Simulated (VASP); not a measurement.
A run of VASP 6.6.1 is set up as follows.

INCAR

```
SYSTEM = W18S36O
PREC = Accurate ; ENCUT = 520
EDIFF = 1E-6 ; ISMEAR = -1
SIGMA = 0.01 ; LREAL = Auto
LASPH = .TRUE. ; NELM = 200
ALGO = Normal ; ISIF = 2
LWAVE = .FALSE. ; LCHARG = .FALSE.
ISPIN = 2 ; MAGMOM = 0.04 0.02 0.02 0.08 0.04 0.09 0.08 0.01 0.04 0.01 0.06 0.16 0.04 0.21 0.05 0.06 0.1 0.21 0 0 0 0 0.01 0 0 0 0 0 0.01 0 0 0 0 0 0 0 0 0 0 0 0 0 0 0 0 0 0 0 0 0 0 0 0 0 -0.01
LORBIT = 11 ; NUPDOWN = 2.0
LMAXMIX = 4 ; GGA = PE
NELECT = 476.0 ; NBANDS = 274
GGA_COMPAT = .FALSE.
```

The input KPOINTS:

```
Automatic mesh
0
G
  1 1 1
  0 0 0
```

POSCAR

```
W18S36O
1.0
    9.3812494643     -0.0000000850      0.0000000000
   -4.6906246585      8.1244003979      0.0000000000
    0.0000000000      0.0000000000     12.1647637133
W S O
18 36 1
Direct
    0.1116539441      0.2194017880      0.2564768792
    0.2211787342      0.1096542289      0.7460008468
    0.1106432837      0.5512729530      0.2551564908
    0.2193350323      0.4384421033      0.7463666199
    0.1118206330      0.8836857874      0.2561001903
    0.2222737842      0.7767988842      0.7466406313
    0.4434457884      0.2174365802      0.2547054007
    0.5509914351      0.1051413705      0.7461306652
    0.4414435446      0.5482319753      0.2565012884
    0.5535222898      0.4405281189      0.7460138328
    0.4411610793      0.8827464637      0.2562693251
    0.5439812667      0.7702599899      0.7415225719
    0.7779757459      0.2180948900      0.2564191525
    0.8923837980      0.1171358663      0.7411553974
    0.7759592613      0.5489574911      0.2564068688
    0.8845454801      0.4410819204      0.7463199157
    0.7769986917      0.8840566060      0.2563198168
    0.8876006104      0.7682244922      0.7414818167
    0.1143030000      0.2210352545      0.6119767383
    0.2204333263      0.1066989077      0.1240347293
    0.1082284930      0.2172139537      0.8780374090
    0.2215955450      0.1070384513      0.3867732079
    0.1097692321      0.5526112387      0.6161903844
    0.2211482996      0.4402092671      0.1235810423
    0.1092435935      0.5517369088      0.8775084016
    0.2202423672      0.4404937034      0.3876002119
    0.1127166629      0.8870274953      0.6135808588
    0.2211175328      0.7732202762      0.1235282361
    0.1072416006      0.8848819817      0.8765653368
    0.2203100042      0.7721010451      0.3872710986
    0.4430476347      0.2188393056      0.6152926795
    0.5550894042      0.1061710120      0.1244261625
    0.4428546771      0.2183218698      0.8780141881
    0.5535623583      0.1063292770      0.3862710197
    0.4392298997      0.5467016702      0.6126479274
    0.5544636184      0.4403119915      0.1239149156
    0.4419355872      0.5515755871      0.8775513219
    0.5533218606      0.4379237696      0.3869840155
    0.4396095093      0.8862907485      0.6120451290
    0.5506705021      0.7711694048      0.1279494877
    0.4426795682      0.8837671097      0.8783719779
    0.5529958505      0.7723488634      0.3871302212
    0.7726657161      0.2204818422      0.6131914776
    0.8900190496      0.1097906292      0.1280270981
    0.7752893499      0.2170876880      0.8767833276
    0.8882523579      0.1068668044      0.3872123401
    0.7728845180      0.5464860942      0.6122950383
    0.8872231841      0.4400757948      0.1242214379
    0.7747955679      0.5514907980      0.8778334227
    0.8883583480      0.4401626343      0.3869240818
    0.7757720118      0.8854867156      0.6139409615
    0.8886664779      0.7714900653      0.1279122117
    0.7755442285      0.8861418704      0.8546874856
    0.8877847007      0.7728537243      0.3866560799
    0.7763484050      0.8874715034     -0.0239366846
```

Potentials or basis: VASP PAW PBE potentials, release 64 (W_sv, S, O).

Launch:

```bash
$ cat potpaw_PBE.64/W_sv/POTCAR potpaw_PBE.64/S/POTCAR potpaw_PBE.64/O/POTCAR > POTCAR
$ mpirun -np 1 vasp_gam > vasp.out
```

Task: Estimate the largest force.

Result: 0.891 eV/Å.

Forces on the atoms (eV/Å):
```
W   -0.087  0.055 -0.013
W    0.316 -0.069  0.101
W   -0.119 -0.044 -0.012
W    0.262  0.045  0.026
W   -0.153  0.111 -0.013
W    0.168 -0.084 -0.026
W   -0.070  0.048  0.014
W   -0.049  0.257  0.093
W   -0.079  0.105 -0.024
W    0.055 -0.278  0.114
W   -0.145  0.212 -0.022
W   -0.380 -0.368  0.001
W   -0.309  0.137 -0.008
W    0.132  0.414  0.024
W   -0.083  0.060 -0.011
W    0.046 -0.171  0.031
W   -0.190  0.055  0.037
W    0.595 -0.449  0.053
S   -0.091 -0.029  0.749
S    0.040 -0.069  0.541
S   -0.082  0.073 -0.704
S    0.104 -0.051 -0.664
S   -0.115 -0.033  0.659
S    0.045 -0.066  0.585
S   -0.107  0.020 -0.681
S    0.046 -0.025 -0.643
S   -0.080  0.061  0.764
S    0.029 -0.005  0.527
S   -0.017  0.071 -0.637
S    0.040 -0.008 -0.586
S   -0.048 -0.042  0.574
S    0.060 -0.076  0.528
S   -0.063  0.006 -0.629
S    0.071 -0.014 -0.614
S    0.007  0.065  0.788
S    0.037 -0.028  0.531
S    0.001  0.042 -0.715
S    0.035  0.008 -0.622
S   -0.042  0.056  0.725
S    0.106 -0.076  0.505
S   -0.074  0.071 -0.648
S    0.118 -0.029 -0.600
S   -0.029  0.002  0.721
S    0.055 -0.038  0.449
S   -0.076  0.084 -0.651
S    0.064 -0.040 -0.562
S   -0.078  0.093  0.702
S    0.091 -0.071  0.532
S   -0.020  0.110 -0.656
S    0.067 -0.025 -0.596
S   -0.119  0.024  0.760
S    0.094 -0.039  0.462
S   -0.050  0.019 -0.890
S    0.069 -0.043 -0.525
O    0.000 -0.033  0.154
```

Caveat: the k points lie up to 0.77 Å⁻¹ apart; the cell carries a net charge on a neutralising background, which shifts energy and pressure; the total moment is fixed, so each spin has its own Fermi level and the state may be an excited one.

Cost: the PBE single point behind this (55 atoms in its input) took 43 min of wall time on one MPI rank of Intel Xeon 8259CL. The host was shared, so the time is rough.
